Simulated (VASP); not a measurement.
# Ge2Cl (Fm-3m) in VASP: single point with r2SCAN

Aim: the single point of Ge2Cl with r2SCAN.

Everything below comes from runs of VASP 6.6.1. Logs are shortened: lines on timing, memory, paths and dates and some standing lists are left out, and cuts for length are marked.

## 1. The cell of the first run

Symmetry: Fm-3m, No. 225, cubic system. Conventional cell: a = 6.323 Å, b = 6.323 Å, c = 6.323 Å, α = 90.00°, β = 90.00°, γ = 90.00°. Ge (site symmetry -43m) has 4 Cl at 2.74 Å and 6 Ge at 3.16 Å within 3.6 Å. Cl (site symmetry m-3m) has 8 Ge at 2.74 Å within 3.6 Å.

## 2. Single point, r2SCAN

Input file POSCAR:

```
Ge2Cl
1.0
    0.0000000000      3.1616830000      3.1616830000
    3.1616830000      0.0000000000      3.1616830000
    3.1616830000      3.1616830000      0.0000000000
Ge Cl
2 1
Direct
    0.2500000000      0.2500000000      0.2500000000
    0.7500000000      0.7500000000      0.7500000000
    0.0000000000      0.0000000000      0.0000000000
```

Input file INCAR.step1:

```
SYSTEM = Ge2Cl
PREC = Accurate
ENCUT = 550
ISMEAR = -1
SIGMA = 0.1
LREAL = .False.
LASPH = .True.
NELM = 120
NBANDS = 24
GGA = PE
ALGO = Normal
EDIFF = 1E-5
LWAVE = .True.
LCHARG = .False.
GGA_COMPAT = .False.
```

Input file INCAR.step2:

```
SYSTEM = Ge2Cl
PREC = Accurate
ENCUT = 550
EDIFF = 1E-6
ISMEAR = -1
SIGMA = 0.1
LREAL = .False.
LASPH = .True.
NELM = 120
ALGO = Normal
ISIF = 2
LWAVE = .False.
LCHARG = .False.
METAGGA = R2SCAN
LMIXTAU = .True.
NBANDS = 24
ISTART = 1
GGA_COMPAT = .False.
```

Input file KPOINTS:

```
regular mesh
0
Gamma
  9 9 9
  0 0 0
```

Potentials or basis: VASP PAW PBE potentials, release 64 (Ge_d, Cl).

Run with:

```bash
$ cat potpaw_PBE.64/Ge_d/POTCAR potpaw_PBE.64/Cl/POTCAR > POTCAR
$ cp INCAR.step1 INCAR
$ mpirun -np 1 vasp_std > vasp.out
$ cp INCAR.step2 INCAR
$ mpirun -np 1 vasp_std > vasp.out
```

OUTCAR:

```text
SYSTEM = Ge2Cl
   PREC = Accurate
   ENCUT = 550
   EDIFF = 1E-6
   ISMEAR = -1
   LREAL = .False.
   LASPH = .True.
   NELM = 120
   ISIF = 2
   METAGGA = R2SCAN
   ISTART = 1

 ion  position               nearest neighbor table
   1  0.250  0.250  0.250-   3 2.74   3 2.74   3 2.74   3 2.74
   2  0.750  0.750  0.750-   3 2.74   3 2.74   3 2.74   3 2.74
   3  0.000  0.000  0.000-   2 2.74   2 2.74   2 2.74   1 2.74   2 2.74   1 2.74   1 2.74   1 2.74

  LATTYP: Found a face centered cubic cell.
 ALAT       =     6.3233660000

  Lattice vectors:

 A1 = (   0.0000000000,   3.1616830000,   3.1616830000)
 A2 = (   3.1616830000,   0.0000000000,   3.1616830000)
 A3 = (   3.1616830000,   3.1616830000,   0.0000000000)

Analysis of symmetry for initial positions (statically):
=====================================================================
 Subroutine PRICEL returns:
 Original cell was already a primitive cell.

 Routine SETGRP: Setting up the symmetry group for a
 face centered cubic supercell.

 Subroutine GETGRP returns: Found 48 space group operations
 (whereof 48 operations were pure point group operations)
 out of a pool of 48 trial point group operations.

The static configuration has the point symmetry O_h .

Analysis of symmetry for dynamics (positions and initial velocities):
=====================================================================
 Subroutine PRICEL returns:
 Original cell was already a primitive cell.

 Routine SETGRP: Setting up the symmetry group for a
 face centered cubic supercell.

 Subroutine GETGRP returns: Found 48 space group operations
 (whereof 48 operations were pure point group operations)
 out of a pool of 48 trial point group operations.

The dynamic configuration has the point symmetry O_h .

 Subroutine INISYM returns: Found 48 space group operations
 (whereof 48 operations are pure point group operations),
 and found     1 'primitive' translations

----------------------------------------------------------------------------------------

                                     Primitive cell

  volume of cell :      63.2099

  direct lattice vectors                    reciprocal lattice vectors
[... 81 lines left out ...]
   ISTART =      1    job   : 0-new  1-cont  2-samecut
   ICHARG =      0    charge: 1-file 2-atom 10-const
   ISPIN  =      1    spin polarized calculation?
   LNONCOLLINEAR =      F non collinear calculations
   LSORBIT =      F    spin-orbit coupling
   LASPH  =      T    aspherical Exc in radial PAW
   ENCUT  =  550.0 eV  40.42 Ry    6.36 a.u.   8.55  8.55  8.55*2*pi/ulx,y,z
   NELM   =    120;   NELMIN=  2; NELMDL=  0     # of ELM steps
   EDIFF  = 0.1E-05   stopping-criterion for ELM
   LREAL  =      F    real-space projection
   EDIFFG = 0.1E-04   stopping-criterion for IOM
   NSW    =      0    number of steps for IOM
   IBRION =     -1    ionic relax: 0-MD 1-quasi-New 2-CG
   NFREE  =      0    steps in history (QN), initial steepest desc. (CG)
   ISIF   =      2    stress and relaxation
   ISYM   =      2    0-nonsym 1-usesym 2-fastsym
   POTIM  = 0.5000    time-step for ionic-motion
   TEBEG  =    0.0;   TEEND  =   0.0 temperature during run
   PSTRESS=    0.0 pullay stress
   NELECT =      35.0000    total number of electrons
   NUPDOWN=      -1.0000    fix difference up-down
   EMIN   =  10.00;   EMAX   =-10.00  energy-range for DOS
   EFERMI =   0.00;   METHOD = LEGACY
   ISMEAR =    -1;   SIGMA  =   0.10  broadening in eV -4-tet -1-fermi 0-gaus
   EFERMI_NEDOS =   21; number of points for ismear=-14 and -15
   IALGO  =     38    algorithm
   IMIX   =      4    mixing-type and parameters
     AMIX     =   0.40;   BMIX     =  1.00
     AMIX_MAG =   1.60;   BMIX_MAG =  1.00
  volume/ion in A,a.u.               =      21.07       142.19
  Fermi-wavevector in a.u.,A,eV,Ry     =   1.344320  2.540396 24.588382  1.807195
  Thomas-Fermi vector in A             =   2.472323
   LORBIT       =      0    0 simple, 1 ext, 2 COOP (PROOUT), +10 PAW based schemes
   METAGGA = R2SCAN    functional components
   LHFCALC =     F    Hartree Fock is set to
   AEXX    =    0.0000 exact exchange contribution
   IVDW    =     0    specifies the selected vdW correction
   LEPSILON=     F    determine dielectric tensor
   LRPA    =     F    only Hartree local field effects (RPA)
 non-spin polarized calculation
  energy-cutoff  :      550.00
  volume of cell :       63.21
 maximum number of plane-waves:      1868
 NGX is ok and might be reduce to    36

 number of electron      34.9999993 magnetization

 Free energy of the ion-electron system (eV)
  ---------------------------------------------------
  ext. energy  EPLUGINS =         0.00000000
  ---------------------------------------------------
  free energy    TOTEN  =       -31.00308089 eV

  energy without entropy =      -30.95117809  energy(sigma->0) =      -30.97712949

 E-fermi :   5.4723     XC(G=0): -11.0579

 val. band max:        5.4540856003   @ k =   0.3333   0.2222   0.0000
 cond. band min:       5.5557262554   @ k =  -0.2222   0.2222   0.0000
 fundamental gap:      0.1016406551
 Fermi energy:         5.4723082233

 k-point     1 :       0.0000    0.0000    0.0000
  band No.  band energies     occupation
      1     -20.3553      2.00000
      2     -20.3553      2.00000
      3     -20.3311      2.00000
      4     -20.3311      2.00000
      5     -20.3311      2.00000
      6     -20.2927      2.00000
[... 637 lines left out ...]
     23      11.7808      0.00000
     24      14.4461      0.00000

 [... further k-points ...]

------------------------ aborting loop because EDIFF is reached ----------------------------------------

  FORCE on cell =-STRESS in cart. coord.  units (eV):
  Direction    XX          YY          ZZ          XY          YZ          ZX
  --------------------------------------------------------------------------------------
  -------------------------------------------------------------------------------------
  Total        2.3252505      2.3252505      2.3252505      0.0000000      0.0000000      0.0000000
  in kB       58.9379964     58.9379964     58.9379964      0.0000000      0.0000000      0.0000000
  external PRESSURE =      58.9379964 kB  Pullay stress =       0.0000000 kB

 VOLUME and BASIS-vectors are now :
 -----------------------------------------------------------------------------
  energy-cutoff  :      550.00
  volume of cell :       63.21
      direct lattice vectors                 reciprocal lattice vectors
     0.000000000  3.161683000  3.161683000    -0.158143622  0.158143622  0.158143622
     3.161683000  0.000000000  3.161683000     0.158143622 -0.158143622  0.158143622
     3.161683000  3.161683000  0.000000000     0.158143622  0.158143622 -0.158143622

 POSITION                                       TOTAL-FORCE (eV/Angst)
 -----------------------------------------------------------------------------------
      1.58084      1.58084      1.58084         0.000000      0.000000      0.000000
      4.74252      4.74252      4.74252        -0.000000     -0.000000     -0.000000
      0.00000      0.00000      0.00000         0.000000      0.000000     -0.000000
 -----------------------------------------------------------------------------------
    total drift:                                0.000000      0.000000      0.000000

  FREE ENERGIE OF THE ION-ELECTRON SYSTEM (eV)
  ---------------------------------------------------
  free  energy   TOTEN  =       -31.0030808914 eV

  energy  without entropy=      -30.9511780909  energy(sigma->0) =      -30.97712949
```

OSZICAR.step1:

```text
N       E                     dE             d eps       ncg     rms          rms(c)
DAV:   1     0.278444459116E+03    0.27844E+03   -0.17828E+04  1992   0.359E+03
DAV:   2     0.349707852324E+02   -0.24347E+03   -0.23586E+03  1704   0.707E+02
DAV:   3    -0.687244487940E+01   -0.41843E+02   -0.41240E+02  2032   0.166E+02
DAV:   4    -0.865506671972E+01   -0.17826E+01   -0.17776E+01  1896   0.380E+01
DAV:   5    -0.869672362506E+01   -0.41657E-01   -0.41654E-01  2104   0.653E+00    0.122E+01
DAV:   6    -0.865349553824E+01    0.43228E-01   -0.89896E-02  2272   0.257E+00    0.718E+00
DAV:   7    -0.865329477138E+01    0.20077E-03   -0.30936E-02  2368   0.105E+00    0.853E-01
DAV:   8    -0.865289945662E+01    0.39531E-03   -0.27454E-03  2096   0.572E-01    0.648E-02
DAV:   9    -0.865295881785E+01   -0.59361E-04   -0.29209E-04  1960   0.111E-01    0.470E-02
DAV:  10    -0.865297809013E+01   -0.19272E-04   -0.19679E-05  1592   0.287E-02    0.181E-02
DAV:  11    -0.865298376967E+01   -0.56795E-05   -0.57080E-06  1280   0.180E-02
   1 F= -.86529838E+01 E0= -.86257478E+01  d E =-.544719E-01
```

It took 2.6 min on 1 thread of Intel Xeon 8481C, shared host; peak memory 0.24 GiB.

What came out:

```yaml
Free_energy: -31.0031 eV
Pressure: 5.9 GPa
Band_gap_on_the_k_mesh: zero (an odd number of electrons rules out a gap without spin polarisation)
```

Caveat: the cell stands under pressure; the PAW data sets were made with another functional, which shifts forces and pressure a little; an odd number of electrons without spin polarisation forces a metal; a magnetic or distorted state may lie lower.

The gap in the log of VASP goes by the Fermi energy; the results here count the filled bands.